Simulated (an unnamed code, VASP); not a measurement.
## SnO in VASP and in the unnamed code

INCAR

```
SYSTEM = SnO
PREC     = Accurate       ! precision mode
ENCUT    = 520            ! plane-wave cutoff, eV
EDIFF    = 1E-6           ! SCF threshold, eV
ISMEAR   = 0              ! smearing method
SIGMA    = 0.15           ! smearing width, eV
LREAL    = .False.        ! projectors in reciprocal space
LASPH    = .True.         ! aspherical terms in the spheres
NELM     = 60             ! most SCF steps
ALGO     = Normal         ! electronic algorithm
ISIF     = 2              ! what is computed and relaxed
LWAVE    = .False.        ! write WAVECAR
LCHARG   = .False.        ! write CHGCAR
GGA      = PS             ! functional
NBANDS   = 28             ! bands
```

The input KPOINTS:

```
regular mesh
0
Gamma
  12 12 10
  0 0 0
```

POSCAR

```
SnO
1.0
    3.8053768948      0.0000000000      0.0000000000
    0.0000000000      3.8053768948      0.0000000000
    0.0000000000      0.0000000000      4.7531851815
Sn O
2 2
Direct
    0.0185817805      0.5185817805      0.2423986461
    0.4814182195     -0.0185817805      0.7576013539
   -0.0027860256      0.0027860256      0.0000000000
    0.5027860256      0.4972139744      0.0000000000
```

Input for the unnamed code:

```yaml
crystal:
  lattice:
    - [3.8053768948, 0.0, 0.0]
    - [0.0, 3.8053768948, 0.0]
    - [0.0, 0.0, 4.7531851815]
  atoms:
    - { symbol: Sn, position: [0.0185817805, 0.5185817805, 0.2423986461] }
    - { symbol: Sn, position: [0.4814182195, -0.0185817805, 0.7576013539] }
    - { symbol: O, position: [-0.0027860256, 0.0027860256, 0.0] }
    - { symbol: O, position: [0.5027860256, 0.4972139744, 0.0] }
basis:
  ecutwfc: 420
kpoints:
  mp_grid: { grid: [12, 12, 10] }
hamiltonian:
  xc: pbesol
scf:
  occupations: { method: gaussian, width: 0.15 }
output:
  forces: true
  stress: true
  eigenvalues: true
```

Change from the starting cell: mode 4 (112.6 1/cm) frozen in, largest displacement -0.100 Å.

Alike in both runs: task single point; functional PBEsol; k mesh 12 × 12 × 10; occupations gaussian, width 0.15 eV; no spin polarisation.

|  | VASP | unnamed code |
| --- | --- | --- |
| version | VASP 6.6.1 | unnamed code |
| potentials or method | VASP PAW PBE potentials, release 64 (Sn_d, O) | scalar-relativistic, plane waves, PAW |
| plane-wave cutoff (eV) | 520 | 420 |
| valence electrons in the cell | 40 | 40 |

```tsv
	VASP	unnamed code	unnamed code less VASP
gap on the k mesh at the Fermi level (eV)	none	none	-
pressure (GPa)	0.7	0.5	-0.23
traceless stress, the component that is largest in VASP (GPa)	-1.69	-1.63	+0.062
rms of the force components (eV/Å)	0.245	0.231	-0.0142
```

VASP's potentials were made for PBE, not for PBEsol. Atom by atom the forces differ by 0.036 eV/Å (rms over components). A gap of «none» marks a metal or a gap that the smearing closes.

How long it took:

- unnamed code: 8.7 s of wall time on 2 threads of an Intel Xeon 6975P-C (Granite Rapids), started by `dft run input.yaml --threads 2 --pin off --max-ram 5120MiB --backend cpu --events-out ev --progress --plain --runs-dir out`.

Each time is that of a single run on a host shared with other jobs, which can slow it. A run may also have computed things that aren't shown. The unnamed code was a development build.
